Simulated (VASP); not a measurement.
SnB17N18 (a cell with a defect): relaxation of the atoms with PBE

System: SnB17N18 (a cell with a defect).

```
CELL_PARAMETERS angstrom
7.46503 0.00000 0.00000
-3.73252 6.46491 0.00000
0.00000 0.00000 6.49548
ATOMIC_POSITIONS crystal
B 0.11111 0.22222 0.25000
B 0.22222 0.11111 0.75000
B 0.11111 0.55556 0.25000
B 0.22222 0.44444 0.75000
B 0.11111 0.88889 0.25000
B 0.22222 0.77778 0.75000
B 0.44444 0.22222 0.25000
B 0.55556 0.11111 0.75000
B 0.44444 0.55556 0.25000
B 0.44444 0.88889 0.25000
B 0.55556 0.77778 0.75000
B 0.77778 0.22222 0.25000
B 0.88889 0.11111 0.75000
B 0.77778 0.55556 0.25000
B 0.88889 0.44444 0.75000
B 0.77778 0.88889 0.25000
B 0.88889 0.77778 0.75000
N 0.11111 0.22222 0.75000
N 0.22222 0.11111 0.25000
N 0.11111 0.55556 0.75000
N 0.22222 0.44444 0.25000
N 0.11111 0.88889 0.75000
N 0.22222 0.77778 0.25000
N 0.44444 0.22222 0.75000
N 0.55556 0.11111 0.25000
N 0.44444 0.55556 0.75000
N 0.55556 0.44444 0.25000
N 0.44444 0.88889 0.75000
N 0.55556 0.77778 0.25000
N 0.77778 0.22222 0.75000
N 0.88889 0.11111 0.25000
N 0.77778 0.55556 0.75000
N 0.88889 0.44444 0.25000
N 0.77778 0.88889 0.75000
N 0.88889 0.77778 0.25000
Sn 0.55556 0.44444 0.75000
```

```json
{"Program": "VASP 6.6.1", "Task": "relaxation of the atoms", "Functional": "PBE", "Potentials or basis": "VASP PAW PBE potentials, release 64 (B, N, Sn_d)", "Cutoff": "520 eV", "k mesh": "1 × 1 × 1, shifted", "Occupations": "fermi-dirac, width 0.01 eV", "Spin": "no spin polarisation", "Dipole correction": "no", "Charge": "-1", "Further INCAR settings": "LREAL = Auto; ALGO = Normal; EDIFF = 1e-07; IBRION = 2; EDIFFG = -0.03; NSW = 100; NELECT = 156.0"}
```

| Quantity | Value |
| --- | --- |
| Largest force after relaxing | 0.016 eV/Å |

Forces on the atoms (eV/Å):
```
B   -0.002 -0.001  0.000
B    0.005  0.011  0.000
B    0.000 -0.006  0.000
B    0.012 -0.001  0.000
B   -0.005  0.003  0.000
B    0.000  0.000  0.000
B    0.000 -0.001  0.000
B   -0.005  0.011  0.000
B   -0.001  0.000  0.000
B    0.005  0.003  0.000
B    0.007 -0.010  0.000
B    0.002 -0.001  0.000
B    0.000  0.000  0.000
B    0.001  0.000  0.000
B   -0.012 -0.001  0.000
B    0.000  0.003  0.000
B   -0.007 -0.010  0.000
N    0.010  0.006  0.000
N   -0.001 -0.005  0.000
N    0.000  0.010  0.000
N   -0.005  0.001  0.000
N    0.009 -0.005  0.000
N    0.000  0.000  0.000
N    0.000 -0.016  0.000
N    0.001 -0.005  0.000
N   -0.013  0.008  0.000
N    0.000  0.000  0.000
N   -0.009 -0.005  0.000
N   -0.003  0.004  0.000
N   -0.010  0.006  0.000
N    0.000  0.000  0.000
N    0.013  0.008  0.000
N    0.005  0.001  0.000
N    0.000 -0.011  0.000
N    0.003  0.004  0.000
Sn   0.000  0.000  0.000
```

Final structure:
```
B N Sn
1.0
     7.46503    0.00000    0.00000
    -3.73252    6.46491    0.00000
     0.00000    0.00000    6.49548
B N Sn
17 18 1
Direct
  0.11097 0.22215 0.25000
  0.21017 0.09920 0.75000
  0.11119 0.55572 0.25000
  0.21017 0.44430 0.75000
  0.11119 0.88881 0.25000
  0.22222 0.77778 0.75000
  0.44407 0.22147 0.25000
  0.55570 0.09920 0.75000
  0.44407 0.55593 0.25000
  0.44428 0.88881 0.25000
  0.55570 0.78983 0.75000
  0.77785 0.22215 0.25000
  0.88889 0.11111 0.75000
  0.77853 0.55593 0.25000
  0.90080 0.44430 0.75000
  0.77785 0.88903 0.25000
  0.90080 0.78983 0.75000
  0.11078 0.22205 0.75000
  0.22206 0.11105 0.25000
  0.11211 0.55755 0.75000
  0.22206 0.44435 0.25000
  0.11211 0.88789 0.75000
  0.22222 0.77778 0.25000
  0.41689 0.16712 0.75000
  0.55565 0.11105 0.25000
  0.41689 0.58311 0.75000
  0.55556 0.44444 0.25000
  0.44245 0.88789 0.75000
  0.55565 0.77794 0.25000
  0.77795 0.22205 0.75000
  0.88889 0.11111 0.25000
  0.83288 0.58311 0.75000
  0.88895 0.44435 0.25000
  0.77795 0.88922 0.75000
  0.88895 0.77794 0.25000
  0.55556 0.44444 0.75000
```

Levels at points of the mesh, in eV from the Fermi level:
```
           k point  band 75  band 76  band 77  band 78  band 79  band 80  band 81  band 82
(0.25, 0.25, 0.25)    -5.03    -5.01    -4.76    -0.02     0.02     0.15     0.67     0.92
```

It took 30 min on 1 thread of Intel Xeon 8259CL (shared host), peak memory 0.44 GiB.

Caveat: the k points lie up to 0.97 Å⁻¹ apart, too coarse for converged energies, forces and pressures; the cell carries a net charge on a neutralising background, which shifts energy and pressure; the cell is charged against a uniform background, so pressure and absolute levels hang on convention; spin-orbit coupling is left out, which moves the levels of the heavy elements.
